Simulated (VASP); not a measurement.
# WC (P-6m2) in VASP: a series of runs

WC is run at these levels: PBE; tasks: single point.

All numbers are computed with VASP 6.6.1; they aren't measurements. Logs are shortened: lines on timing, memory, paths and dates and some standing lists are left out, and cuts for length are marked.

## Step 1: The cell of the first run

It takes space group P-6m2 (No. 187, hexagonal). Conventional cell: a = 2.923 Å, b = 2.923 Å, c = 2.846 Å, α = 90.00°, β = 90.00°, γ = 120.00°. W (site symmetry -6m2) has 6 C at 2.21 Å and 8 W at 2.85 to 2.92 Å within 3.0 Å. Within 3.0 Å of C (site symmetry -6m2) lie 6 W at 2.21 Å and 8 C at 2.85 to 2.92 Å.

## Step 2: Single point, PBE

INCAR

```
SYSTEM = WC
PREC     = Accurate       ! precision mode
ENCUT    = 1300           ! plane-wave cutoff, eV
EDIFF    = 1E-6           ! SCF threshold, eV
ISMEAR   = -1             ! smearing method
SIGMA    = 0.15           ! smearing width, eV
LREAL    = .FALSE.        ! projectors in reciprocal space
LASPH    = .TRUE.         ! aspherical terms in the spheres
NELM     = 120            ! most SCF steps
ALGO     = Normal         ! electronic algorithm
ISIF     = 2              ! what is computed and relaxed
LWAVE    = .FALSE.        ! write WAVECAR
LCHARG   = .TRUE.         ! write CHGCAR
GGA      = PE             ! functional
LELF     = .TRUE.         ! ELF
LVHAR    = .TRUE.       
NBANDS   = 16             ! bands
GGA_COMPAT= .FALSE.
```

KPOINTS

```
regular mesh
0
G
  18 18 14
  0 0 0
```

POSCAR

```
WC
1.0
    2.9229083686      0.0000000000      0.0000000000
   -1.4614541843      2.5313129001      0.0000000000
    0.0000000000      0.0000000000      2.8460220617
W C
1 1
Direct
    0.0000000000      0.0000000000      0.0000000000
    0.6666666667      0.3333333333      0.5000000000
```

Potentials or basis: VASP PAW PBE potentials, release 64 (W_sv, C_h).

On the command line:

```bash
$ cat potpaw_PBE.64/W_sv/POTCAR potpaw_PBE.64/C_h/POTCAR > POTCAR
$ mpirun -np 1 vasp_std > vasp.out
```

OUTCAR:

```text
SYSTEM = WC
   PREC = Accurate
   ENCUT = 1300
   EDIFF = 1E-6
   ISMEAR = -1
   LREAL = .FALSE.
   LASPH = .TRUE.
   NELM = 120
   ISIF = 2
   GGA = PE

 ion  position               nearest neighbor table
   1  0.000  0.000  0.000-   2 2.21   2 2.21   2 2.21   2 2.21   2 2.21   2 2.21
   2  0.667  0.333  0.500-   1 2.21   1 2.21   1 2.21   1 2.21   1 2.21   1 2.21

  LATTYP: Found a hexagonal cell.
 ALAT       =     2.9229083686
 C/A-ratio  =     0.9736952729

  Lattice vectors:

 A1 = (   2.9229083686,   0.0000000000,   0.0000000000)
 A2 = (  -1.4614541843,   2.5313129001,   0.0000000000)
 A3 = (   0.0000000000,   0.0000000000,   2.8460220617)

Analysis of symmetry for initial positions (statically):
=====================================================================
 Subroutine PRICEL returns:
 Original cell was already a primitive cell.

 Routine SETGRP: Setting up the symmetry group for a
 hexagonal supercell.

 Subroutine GETGRP returns: Found 12 space group operations
 (whereof 12 operations were pure point group operations)
 out of a pool of 24 trial point group operations.

The static configuration has the point symmetry D_3h.

Analysis of symmetry for dynamics (positions and initial velocities):
=====================================================================
 Subroutine PRICEL returns:
 Original cell was already a primitive cell.

 Routine SETGRP: Setting up the symmetry group for a
 hexagonal supercell.

 Subroutine GETGRP returns: Found 12 space group operations
 (whereof 12 operations were pure point group operations)
 out of a pool of 24 trial point group operations.

The dynamic configuration has the point symmetry D_3h.

 Subroutine INISYM returns: Found 12 space group operations
 (whereof 12 operations are pure point group operations),
 and found     1 'primitive' translations

----------------------------------------------------------------------------------------

                                     Primitive cell

  volume of cell :      21.0571

  direct lattice vectors                    reciprocal lattice vectors
     2.922908369  0.000000000  0.000000000     0.342124991  0.197525956  0.000000000
    -1.461454184  2.531312900  0.000000000     0.000000000  0.395051912  0.000000000
     0.000000000  0.000000000  2.846022062     0.000000000  0.000000000  0.351367621

  length of vectors
     2.922908369  2.922908369  2.846022062     0.395051912  0.395051912  0.351367621

[... 79 lines left out ...]
   NELM   =    120;   NELMIN=  2; NELMDL= -5     # of ELM steps
   EDIFF  = 0.1E-05   stopping-criterion for ELM
   LREAL  =      F    real-space projection
   EDIFFG = 0.1E-04   stopping-criterion for IOM
   NSW    =      0    number of steps for IOM
   IBRION =     -1    ionic relax: 0-MD 1-quasi-New 2-CG
   NFREE  =      0    steps in history (QN), initial steepest desc. (CG)
   ISIF   =      2    stress and relaxation
   ISYM   =      2    0-nonsym 1-usesym 2-fastsym
   POTIM  = 0.5000    time-step for ionic-motion
   TEBEG  =    0.0;   TEEND  =   0.0 temperature during run
   PSTRESS=    0.0 pullay stress
   NELECT =      18.0000    total number of electrons
   NUPDOWN=      -1.0000    fix difference up-down
   EMIN   =  10.00;   EMAX   =-10.00  energy-range for DOS
   EFERMI =   0.00;   METHOD = LEGACY
   ISMEAR =    -1;   SIGMA  =   0.15  broadening in eV -4-tet -1-fermi 0-gaus
   EFERMI_NEDOS =   21; number of points for ismear=-14 and -15
   IALGO  =     38    algorithm
   IMIX   =      4    mixing-type and parameters
     AMIX     =   0.40;   BMIX     =  1.00
     AMIX_MAG =   1.60;   BMIX_MAG =  1.00
  volume/ion in A,a.u.               =      10.53        71.05
  Fermi-wavevector in a.u.,A,eV,Ry     =   1.553695  2.936059 32.844051  2.413970
  Thomas-Fermi vector in A             =   2.657889
   LORBIT       =      0    0 simple, 1 ext, 2 COOP (PROOUT), +10 PAW based schemes
   GGA     = PE    functional components
   LHFCALC =     F    Hartree Fock is set to
   AEXX    =    0.0000 exact exchange contribution
   IVDW    =     0    specifies the selected vdW correction
   LEPSILON=     F    determine dielectric tensor
   LRPA    =     F    only Hartree local field effects (RPA)
 non-spin polarized calculation
  energy-cutoff  :     1300.00
  volume of cell :       21.06
 maximum number of plane-waves:      2284
 NGX is ok and might be reduce to    36

 number of electron      18.0000000 magnetization

 Free energy of the ion-electron system (eV)
  ---------------------------------------------------
  ext. energy  EPLUGINS =         0.00000000
  ---------------------------------------------------
  free energy    TOTEN  =       -22.46723619 eV

  energy without entropy =      -22.44359701  energy(sigma->0) =      -22.45541660

 E-fermi :  11.2380     XC(G=0): -13.7521

 val. band max:       11.2192742987   @ k =   0.3333   0.2222   0.0000
 cond. band min:      11.2682172498   @ k =   0.4444   0.0556   0.5000
 fundamental gap:      0.0489429511
 Fermi energy:        11.2379983453

 k-point     1 :       0.0000    0.0000    0.0000
  band No.  band energies     occupation
      1     -62.8312      2.00000
      2     -26.8088      2.00000
      3     -26.7179      2.00000
      4     -26.7179      2.00000
      5      -3.1419      2.00000
      6       6.9728      2.00000
[... 433 lines left out ...]
      3     -26.9495      2.00000
      4     -26.7046      2.00000
      5       0.1737      2.00000
      6       4.3953      2.00000
[... 8 lines left out ...]
     15      24.7925      0.00000
     16      28.5142      0.00000

 [... further k-points ...]

------------------------ aborting loop because EDIFF is reached ----------------------------------------

  FORCE on cell =-STRESS in cart. coord.  units (eV):
  Direction    XX          YY          ZZ          XY          YZ          ZX
  --------------------------------------------------------------------------------------
  -------------------------------------------------------------------------------------
  Total        0.1160015      0.1160015      0.1473684      0.0000000      0.0000000      0.0000000
  in kB        8.8262230      8.8262230     11.2128373      0.0000000      0.0000000      0.0000000
  external PRESSURE =       9.6217611 kB  Pullay stress =       0.0000000 kB

 VOLUME and BASIS-vectors are now :
 -----------------------------------------------------------------------------
  energy-cutoff  :     1300.00
  volume of cell :       21.06
      direct lattice vectors                 reciprocal lattice vectors
     2.922908369  0.000000000  0.000000000     0.342124991  0.197525956  0.000000000
    -1.461454184  2.531312900  0.000000000     0.000000000  0.395051912  0.000000000
     0.000000000  0.000000000  2.846022062     0.000000000  0.000000000  0.351367621

 POSITION                                       TOTAL-FORCE (eV/Angst)
 -----------------------------------------------------------------------------------
      0.00000      0.00000      0.00000        -0.000000      0.000000      0.000000
      1.46145      0.84377      1.42301         0.000000     -0.000000      0.000000
 -----------------------------------------------------------------------------------
    total drift:                               -0.000000      0.000000      0.000000

  FREE ENERGIE OF THE ION-ELECTRON SYSTEM (eV)
  ---------------------------------------------------
  free  energy   TOTEN  =       -22.4672361926 eV

  energy  without entropy=      -22.4435970148  energy(sigma->0) =      -22.45541660
```

OSZICAR:

```text
N       E                     dE             d eps       ncg     rms          rms(c)
DAV:   1     0.172224422402E+03    0.17222E+03   -0.16168E+04  9472   0.243E+03
DAV:   2    -0.189419562043E+02   -0.19117E+03   -0.18421E+03 11320   0.504E+02
DAV:   3    -0.254770850917E+02   -0.65351E+01   -0.64553E+01 10720   0.765E+01
DAV:   4    -0.255322679252E+02   -0.55183E-01   -0.55174E-01 12112   0.777E+00
DAV:   5    -0.255326126775E+02   -0.34475E-03   -0.34475E-03 10864   0.638E-01    0.315E+01
DAV:   6    -0.225531050088E+02    0.29795E+01   -0.57644E+00 13488   0.259E+01    0.810E+00
DAV:   7    -0.224944752321E+02    0.58630E-01   -0.45429E-01  9856   0.552E+00    0.599E+00
DAV:   8    -0.224684744442E+02    0.26001E-01   -0.75256E-02 10864   0.257E+00    0.105E+00
DAV:   9    -0.224672771741E+02    0.11973E-02   -0.30929E-03 10192   0.509E-01    0.116E-01
DAV:  10    -0.224672361605E+02    0.41014E-04   -0.36396E-04 11688   0.222E-01    0.376E-02
DAV:  11    -0.224672373772E+02   -0.12167E-05   -0.12002E-05 10536   0.358E-02    0.103E-02
DAV:  12    -0.224672362712E+02    0.11060E-05   -0.29877E-06 10688   0.167E-02    0.927E-04
DAV:  13    -0.224672361926E+02    0.78616E-07   -0.17190E-07  5064   0.402E-03
   1 F= -.22467236E+02 E0= -.22455417E+02  d E =-.236392E-01
```

stdout:

```text
POSCAR found type information on POSCAR W C
 POSCAR found :  2 types and       2 ions
 scaLAPACK will be used
 LDA part: xc-table for (Slater+PW92), standard interpolation
 POSCAR, INCAR and KPOINTS ok, starting setup
 FFT: planning ... GRIDC
 FFT: planning ... GRID_SOFT
 FFT: planning ... GRID
 WAVECAR not read
 entering main loop
```

Wall time 5.2 min (1 thread of AMD EPYC 7R43 (Zen 3), shared host); peak memory 0.48 GiB.

Results:

| Item | Value |
| --- | --- |
| Free energy | -22.4672 eV |
| Pressure | 1.0 GPa |
| Band gap on the k mesh | zero (bands 9 and 10 overlap by 1.20 eV) |

Caveat: spin-orbit coupling is left out, which moves the levels of the heavy elements.

## Step 3: Single point, PBE

INCAR

```
PREC     = Accurate       # precision mode
ENCUT    = 1300           # plane-wave cutoff, eV
EDIFF    = 1E-6           # SCF threshold, eV
ISMEAR   = 0              # smearing method
SIGMA    = 0.1            # smearing width, eV
LREAL    = F              # projectors in reciprocal space
LASPH    = T              # aspherical terms in the spheres
NELM     = 120            # most SCF steps
ALGO     = Normal         # electronic algorithm
ISIF     = 2              # what is computed and relaxed
LWAVE    = F              # write WAVECAR
LCHARG   = F              # write CHGCAR
GGA      = PE             # functional
NBANDS   = 16             # bands
GGA_COMPAT= F
```

KPOINTS

```
Automatic mesh
0
Gamma
  18 18 14
```

POSCAR

```
WC
1.0
    2.9218847921      0.0000000000      0.0000000000
   -1.4609423961      2.5304264569      0.0000000000
    0.0000000000      0.0000000000      2.8472479463
W C
1 1
Direct
    0.0000000000      0.0000000000      0.0000000000
    0.6666666667      0.3333333333      0.5000000000
```

Potentials or basis: VASP PAW PBE potentials, release 64 (W_sv, C_h).

On the command line:

```bash
$ cat potpaw_PBE.64/W_sv/POTCAR potpaw_PBE.64/C_h/POTCAR > POTCAR
$ mpirun -np 1 vasp_std > vasp.out
```

Run time: 5.3 min. Hardware: 1 thread of AMD EPYC 7R43 (Zen 3), shared host; peak memory 0.48 GiB.

Results (log left out):

```yaml
Free_energy: -22.4567 eV
Pressure: 1.0 GPa
Band_gap_on_the_k_mesh: zero (bands 9 and 10 overlap by 1.20 eV)
```

Stress tensor (GPa, compression positive):
```
0.87 0.00 0.00
0.00 0.87 0.00
0.00 0.00 1.13
```

Levels at points of the mesh, in eV from the Fermi level:
```csv
k point,band 7,band 8,band 9,band 10,band 11,band 12
"(0.00, 0.00, 0.00)",-3.27,-3.27,0.11,3.18,3.18,5.56
"(0.50, 0.00, 0.00)",-3.53,-3.49,-0.46,2.32,4.45,4.79
"(0.00, 0.00, 0.50)",-1.98,-1.98,-0.56,-0.56,3.65,4.49
"(0.50, 0.00, 0.50)",-4.24,-4.14,0.27,4.34,5.22,6.52
```

Caveat: spin-orbit coupling is left out, which moves the levels of the heavy elements.

The gap in the log of VASP goes by the Fermi energy; the results here count the filled bands.